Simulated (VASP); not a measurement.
Here is a VASP 6.6.1 calculation.

File INCAR:

```
PREC = Accurate ; ENCUT = 600
EDIFF = 1E-6 ; ISMEAR = 0
SIGMA = 0.2 ; LREAL = False
LASPH = True ; NELM = 120
ALGO = Normal ; ISIF = 2
LWAVE = False ; LCHARG = False
GGA = PE ; NBANDS = 22
GGA_COMPAT = False
```

File KPOINTS:

```
Automatic mesh
0
Gamma
  5 5 5
```

Contents of POSCAR:

```
Zr2F
1.0
    3.2844367559      0.0000000000      0.0000000000
    0.0000000000      3.2844367559      0.0000000000
    0.0000000000      0.0000000000      4.8660730384
Zr F
2 1
Direct
    0.5000000000      0.5000000000      0.8173645940
    0.0000000000      0.0000000000      0.3173153120
    0.0000000000      0.0000000000      0.8170724840
```

Potentials or basis: VASP PAW PBE potentials, release 64 (Zr_sv, F).

Launch:

```bash
$ cat potpaw_PBE.64/Zr_sv/POTCAR potpaw_PBE.64/F/POTCAR > POTCAR
$ mpirun -np 1 vasp_std > vasp.out
```

(1) Predict the pressure.

(2) What does it give for the band gap on the k mesh?

Answers

(1) 0.3 GPa.

(2) zero (an odd number of electrons rules out a gap without spin polarisation).

Caveat: the k points lie up to 0.38 Å⁻¹ apart, too coarse for converged energies and pressures of a metal.

The PBE single point behind this (3 atoms in its input) took 23 s of wall time on one MPI rank of Intel Xeon 8481C. The host was shared, so the time is rough.
